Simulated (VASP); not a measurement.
# MoSeS (g.b) in VASP: single point with PBEsol+D4

Aim: the single point of MoSeS (g.b) with PBEsol+D4.

All numbers are computed with VASP 6.6.1; they aren't measurements. Logs are shortened: lines on timing, memory, paths and dates and some standing lists are left out, and cuts for length are marked.

**1. The cell of the first run**

The cell holds a slab with vacuum, 3 atoms: a = 3.158 Å, b = 3.158 Å, c = 24.540 Å, α = 90.00°, β = 90.00°, γ = 120.00°.

**2. Single point, PBEsol+D4**

The input, INCAR:

```
PREC     = Accurate       # precision mode
ENCUT    = 400            # plane-wave cutoff, eV
EDIFF    = 1E-6           # SCF threshold, eV
ISMEAR   = 0              # smearing method
SIGMA    = 0.04           # smearing width, eV
LREAL    = F              # projectors in reciprocal space
LASPH    = T              # aspherical terms in the spheres
NELM     = 120            # most SCF steps
ALGO     = Normal         # electronic algorithm
ISIF     = 2              # what is computed and relaxed
LWAVE    = F              # write WAVECAR
LCHARG   = F              # write CHGCAR
LDIPOL   = T            
IDIPOL   = 3            
DIPOL    = 0.5 0.5 0.621
GGA      = PS             # functional
IVDW     = 13             # dispersion correction
NBANDS   = 20             # bands
GGA_COMPAT= F            
NELMDL   = -8
```

The input, KPOINTS:

```
regular mesh
0
Gamma
  12 12 1
```

The input, POSCAR:

```
MoSeS
1.0
    3.1579785910      0.0000000000      0.0000000000
   -1.5789892955      2.7348896845      0.0000000000
    0.0000000000      0.0000000000     24.5400000000
S Mo Se
1 1 1
Direct
    0.0000000000      0.0000000000      0.5565034189
    0.3333333333      0.6666666667      0.6190198729
    0.0000000000      0.0000000000      0.6888006040
```

Potentials or basis: VASP PAW PBE potentials, release 64 (S, Mo_sv, Se).

On the command line:

```sh
$ cat potpaw_PBE.64/S/POTCAR potpaw_PBE.64/Mo_sv/POTCAR potpaw_PBE.64/Se/POTCAR > POTCAR
$ mpirun -np 1 vasp_std > vasp.out
```

OUTCAR:

```text
PREC = Accurate
   ENCUT = 400
   EDIFF = 1E-6
   ISMEAR = 0
   LREAL = F
   LASPH = T
   NELM = 120
   ISIF = 2
   GGA = PS
   IVDW = 13
   NELMDL = -8

 ion  position               nearest neighbor table
   1  0.000  0.000  0.557-   2 2.38   2 2.38   2 2.38
   2  0.333  0.667  0.619-   1 2.38   1 2.38   1 2.38   3 2.50   3 2.50   3 2.50
   3  0.000  0.000  0.689-   2 2.50   2 2.50   2 2.50

  LATTYP: Found a hexagonal cell.
 ALAT       =     3.1579785910
 C/A-ratio  =     7.7707936558

  Lattice vectors:

 A1 = (   3.1579785910,   0.0000000000,   0.0000000000)
 A2 = (  -1.5789892955,   2.7348896845,   0.0000000000)
 A3 = (   0.0000000000,   0.0000000000,  24.5400000000)

Analysis of symmetry for initial positions (statically):
=====================================================================
 Subroutine PRICEL returns:
 Original cell was already a primitive cell.

 Routine SETGRP: Setting up the symmetry group for a
 hexagonal supercell.

 Subroutine GETGRP returns: Found  6 space group operations
 (whereof  6 operations were pure point group operations)
 out of a pool of 24 trial point group operations.

The static configuration has the point symmetry C_3v.

Analysis of symmetry for dynamics (positions and initial velocities):
=====================================================================
 Subroutine PRICEL returns:
 Original cell was already a primitive cell.

 Routine SETGRP: Setting up the symmetry group for a
 hexagonal supercell.

 Subroutine GETGRP returns: Found  6 space group operations
 (whereof  6 operations were pure point group operations)
 out of a pool of 24 trial point group operations.

The dynamic configuration has the point symmetry C_3v.

 Subroutine INISYM returns: Found  6 space group operations
 (whereof  6 operations are pure point group operations),
 and found     1 'primitive' translations

----------------------------------------------------------------------------------------

                                     Primitive cell

  volume of cell :     211.9452

  direct lattice vectors                    reciprocal lattice vectors
     3.157978591  0.000000000  0.000000000     0.316658258  0.182822731  0.000000000
    -1.578989296  2.734889685  0.000000000     0.000000000  0.365645461  0.000000000
     0.000000000  0.000000000 24.540000000     0.000000000  0.000000000  0.040749796

[... 83 lines left out ...]
   IBRION =     -1    ionic relax: 0-MD 1-quasi-New 2-CG
   NFREE  =      0    steps in history (QN), initial steepest desc. (CG)
   ISIF   =      2    stress and relaxation
   ISYM   =      2    0-nonsym 1-usesym 2-fastsym
   POTIM  = 0.5000    time-step for ionic-motion
   TEBEG  =    0.0;   TEEND  =   0.0 temperature during run
   PSTRESS=    0.0 pullay stress
   NELECT =      26.0000    total number of electrons
   NUPDOWN=      -1.0000    fix difference up-down
   EMIN   =  10.00;   EMAX   =-10.00  energy-range for DOS
   EFERMI =   0.00;   METHOD = LEGACY
   ISMEAR =     0;   SIGMA  =   0.04  broadening in eV -4-tet -1-fermi 0-gaus
   EFERMI_NEDOS =   21; number of points for ismear=-14 and -15
   IALGO  =     38    algorithm
   IMIX   =      4    mixing-type and parameters
     AMIX     =   0.40;   BMIX     =  1.00
     AMIX_MAG =   1.60;   BMIX_MAG =  1.00
  volume/ion in A,a.u.               =      70.65       476.76
  Fermi-wavevector in a.u.,A,eV,Ry     =   0.813439  1.537176  9.002734  0.661682
  Thomas-Fermi vector in A             =   1.923164
   LORBIT       =      0    0 simple, 1 ext, 2 COOP (PROOUT), +10 PAW based schemes
   GGA     = PS    functional components
   LHFCALC =     F    Hartree Fock is set to
   AEXX    =    0.0000 exact exchange contribution
   IVDW    =    13    specifies the selected vdW correction
   LEPSILON=     F    determine dielectric tensor
   LRPA    =     F    only Hartree local field effects (RPA)
 non-spin polarized calculation
 Gauss-broadening in eV      SIGMA  =   0.04
  energy-cutoff  :      400.00
  volume of cell :      211.95
 maximum number of plane-waves:      3871
 NGX is ok and might be reduce to    24
   NGX = 11   NGY = 11   NGZ = 81

 dipolmoment           0.000000      0.000000      0.000017 electrons x Angstroem

 number of electron      26.0000001 magnetization

 dipolmoment           0.000000      0.000000     -0.034258 electrons x Angstroem

 Free energy of the ion-electron system (eV)
  ---------------------------------------------------
  ext. energy  EPLUGINS =         0.00000000
  ---------------------------------------------------
  free energy    TOTEN  =       -22.46041410 eV

  energy without entropy =      -22.46041410  energy(sigma->0) =      -22.46041410

 E-fermi :  -2.2265     XC(G=0):  -3.2846

 val. band max:       -2.4147054786   @ k =   0.3333   0.3333   0.0000
 cond. band min:      -0.7222124381   @ k =   0.1667   0.1667   0.0000
 fundamental gap:      1.6924930405
 Fermi energy:        -2.2264987452

 k-point     1 :       0.0000    0.0000    0.0000
  band No.  band energies     occupation
      1     -63.0348      2.00000
      2     -37.2867      2.00000
      3     -36.9882      2.00000
      4     -36.9882      2.00000
      5     -16.9429      2.00000
      6     -15.5658      2.00000
[... 426 lines left out ...]
     19       4.7561      0.00000
     20       7.0545      0.00000

------------------------ aborting loop because EDIFF is reached ----------------------------------------

 vacuum level on the upper side and lower side of the slab       (xc-potential included)        -0.358         0.342

  DFT-D4 for vdW energy calculation

  Edisp (eV):   -0.55026

  FORCE on cell =-STRESS in cart. coord.  units (eV):
  Direction    XX          YY          ZZ          XY          YZ          ZX
  --------------------------------------------------------------------------------------
  -------------------------------------------------------------------------------------
  Total       0.77337     0.77337     0.06554    -0.00000    -0.00000     0.00000
  in kB       5.84620     5.84620     0.49546    -0.00000    -0.00000     0.00000
  external pressure =        4.06 kB  Pullay stress =        0.00 kB

 VOLUME and BASIS-vectors are now :
 -----------------------------------------------------------------------------
  energy-cutoff  :      400.00
  volume of cell :      211.95
      direct lattice vectors                 reciprocal lattice vectors
     3.157978591  0.000000000  0.000000000     0.316658258  0.182822731  0.000000000
    -1.578989296  2.734889685  0.000000000     0.000000000  0.365645461  0.000000000
     0.000000000  0.000000000 24.540000000     0.000000000  0.000000000  0.040749796

 POSITION                                       TOTAL-FORCE (eV/Angst)
 -----------------------------------------------------------------------------------
      0.00000      0.00000     13.65659        -0.000000      0.000000     -0.063710
     -0.00000      1.82326     15.19075         0.000000      0.000000      0.019459
      0.00000      0.00000     16.90317        -0.000000      0.000000      0.044251
 -----------------------------------------------------------------------------------
    total drift:                                0.000000     -0.000000     -0.000136

  FREE ENERGIE OF THE ION-ELECTRON SYSTEM (eV)
  ---------------------------------------------------
  free  energy   TOTEN  =       -23.0106701235 eV

  energy  without entropy=      -23.0106701235  energy(sigma->0) =      -23.01067012

 vacuum level on the upper side and lower side of the slab         2.835         3.553
```

OSZICAR:

```text
N       E                     dE             d eps       ncg     rms          rms(c)
DAV:   1     0.125984230668E+03    0.12598E+03   -0.12132E+04  1064   0.820E+02
DAV:   2    -0.141186076910E+02   -0.14010E+03   -0.13717E+03  1044   0.200E+02
DAV:   3    -0.235841008282E+02   -0.94655E+01   -0.94004E+01  1028   0.467E+01
[... 17 lines left out ...]
DAV:  21    -0.224603510587E+02   -0.19376E-04   -0.27374E-07   780   0.271E-03    0.241E-03
DAV:  22    -0.224603955587E+02   -0.44500E-04   -0.20754E-06   804   0.459E-03    0.173E-03
DAV:  23    -0.224604022172E+02   -0.66585E-05   -0.91399E-08   716   0.119E-03    0.159E-03
DAV:  24    -0.224604133067E+02   -0.11090E-04   -0.44486E-07   692   0.173E-03    0.471E-04
DAV:  25    -0.224604141012E+02   -0.79448E-06   -0.15686E-08   608   0.435E-04
   1 F= -.23010670E+02 E0= -.23010670E+02  d E =-.761161E-13
```

It took 2.8 min on 1 thread of AMD EPYC 7R13, shared host; peak memory 0.26 GiB.

What came out:

- Free energy: -23.0107 eV
- Largest force: 0.064 eV/Å
- Band gap on the k mesh: 1.69 eV, indirect (least direct gap 1.87 eV)
- Dispersion energy per atom: -0.183 eV

Forces in eV/Å, atoms in the order of the input:
```
S    0.000  0.000 -0.064
Mo   0.000  0.000  0.019
Se   0.000  0.000  0.044
```

Caveat: the PAW data sets were made with another functional, which shifts forces and pressure a little.
